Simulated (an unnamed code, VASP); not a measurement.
One calculation of SiO2, two programs

The input INCAR:

```
SYSTEM = SiO2
PREC = Accurate
ENCUT = 520
EDIFF = 1E-6
ISMEAR = 0
SIGMA = 0.02
LREAL = .False.
LASPH = .True.
NELM = 60
ALGO = Normal
ISIF = 2
LWAVE = .False.
LCHARG = .True.
GGA = PE
LELF = .True.
LVHAR = .True.
NBANDS = 25
```

The input KPOINTS:

```
Automatic mesh
0
Gamma
  6 6 8
  0 0 0
```

POSCAR

```
SiO2
1.0
   -2.3885848797      2.4146137571      3.7697606263
    2.3704856368     -2.3478870885      3.7159729780
    2.4211115729      2.3804137817     -3.7274496093
Si O
2 4
Direct
   -0.0307515946     -0.0022305666     -0.0007496808
    0.7266070421      0.2897720004      0.5390523173
    0.9500067252      0.6383290985      0.8484468233
    0.3664321211      0.2330867362      0.3625046623
    0.7375185214      0.1218099156      0.1393711296
    0.8822663358      0.0196771364      0.6449320950
```

Input for the unnamed code:

```yaml
crystal:
  lattice:
    - [-2.3885848797, 2.4146137571, 3.7697606263]
    - [2.3704856368, -2.3478870885, 3.715972978]
    - [2.4211115729, 2.3804137817, -3.7274496093]
  atoms:
    - { symbol: Si, position: [-0.0307515946, -0.0022305666, -0.0007496808] }
    - { symbol: Si, position: [0.7266070421, 0.2897720004, 0.5390523173] }
    - { symbol: O, position: [0.9500067252, 0.6383290985, 0.8484468233] }
    - { symbol: O, position: [0.3664321211, 0.2330867362, 0.3625046623] }
    - { symbol: O, position: [0.7375185214, 0.1218099156, 0.1393711296] }
    - { symbol: O, position: [0.8822663358, 0.0196771364, 0.644932095] }
basis:
  ecutwfc: 600
kpoints:
  mp_grid: { grid: [6, 6, 8] }
hamiltonian:
  xc: pbe
scf:
  occupations: { method: gaussian, width: 0.02 }
output:
  forces: true
  stress: true
  eigenvalues: true
```

Change from the starting cell: ecut displaced: 600 eV.

Alike in both runs: task single point; functional PBE; k mesh 6 × 6 × 8; occupations gaussian, width 0.02 eV; no spin polarisation.

```csv
,VASP,unnamed code
version,VASP 6.6.1,unnamed code
potentials or method,"VASP PAW PBE potentials, release 64 (Si, O), cutoff 520 eV","scalar-relativistic, plane waves, PAW"
valence electrons in the cell,32,32
```

The unnamed code gave:

```
gap on the k mesh at the Fermi level (eV)                     : 5.65
least direct gap on the mesh (eV)                             : 5.65
pressure (GPa)                                                : 11.5
traceless stress, the component that is largest in VASP (GPa) : 12.71
rms of the force components (eV/Å)                            : 2.909
```

Problem. What did VASP give for the same quantities?

Solution. gap on the k mesh at the Fermi level (eV): 5.65; least direct gap on the mesh (eV): 5.65; pressure (GPa): 11.6; traceless stress, the component that is largest in VASP (GPa): 12.66; rms of the force components (eV/Å): 2.919.

Atom by atom the forces differ by 0.031 eV/Å (rms over components). With one functional, cell and mesh, what is left measures potentials, basis and numerics.

Run times:

- unnamed code: 39 s of wall time on 1 thread of an Arm Neoverse V2, started by `dft run input.yaml --threads 1 --pin off --max-ram 2560MiB --backend cpu --events-out ev --progress --plain --runs-dir out`.

Each run was timed once on a shared host, so it is rough. A time includes anything else that the run computed. The unnamed code was a development build. These times show the scale of the cost.
